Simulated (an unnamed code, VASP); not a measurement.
AlB2As3 in VASP and in the unnamed code

```xyz
6
Lattice="-2.2532 2.2532 4.4489 2.2532 -2.2532 4.4489 2.2532 2.2532 -4.4489" Properties=species:S:1:pos:R:3 pbc="T T T"
Al    0.0000    0.0000    0.0000
B     0.0000    2.2532    0.0000
B     2.2532    0.0000    0.0000
As    0.0000    2.2532    2.2244
As    2.2532    0.0000    2.2244
As    0.0000    0.0000    4.4489
```

Alike in both runs: functional PBE; k mesh 4 × 4 × 4; occupations gaussian, width 0.1 eV; no spin polarisation.

The unnamed code relaxed the structure, and its values are those at the end. VASP's run is a single point on that final structure, the one shown.

```csv
,VASP,unnamed code
version,VASP 6.6.1,unnamed code
potentials or method,"VASP PAW PBE potentials, release 64 (Al, B, As)","scalar-relativistic, plane waves, PAW"
plane-wave cutoff (eV),520,420
valence electrons in the cell,24,54
```

|  | VASP | unnamed code | unnamed code less VASP |
| --- | --- | --- | --- |
| gap on the k mesh at the Fermi level (eV) | none | none | - |
| pressure (GPa) | 0.0 | -0.1 | -0.16 |

A gap of «none» marks a metal or a gap that the smearing closes. The functional is the same, so the differences come from potentials, cutoffs and numerics. VASP's potentials hold 24 valence electrons a cell and the unnamed code's 54, so a difference there can come from the potentials and not from the codes.

The k mesh is coarse, so the values compare programs but aren't converged.

Cost of the runs:

- unnamed code: 55 s of wall time on 1 thread of an Arm Neoverse V1, started by `dft run input.yaml --threads 1 --pin off --max-ram 2560MiB --backend cpu --events-out ev --progress --plain --runs-dir out`.

Each time is that of a single run on a host shared with other jobs, which can slow it. The unnamed code's time covers its whole relaxation, of 14 steps. The unnamed code was a development build. These times show the scale of the cost.
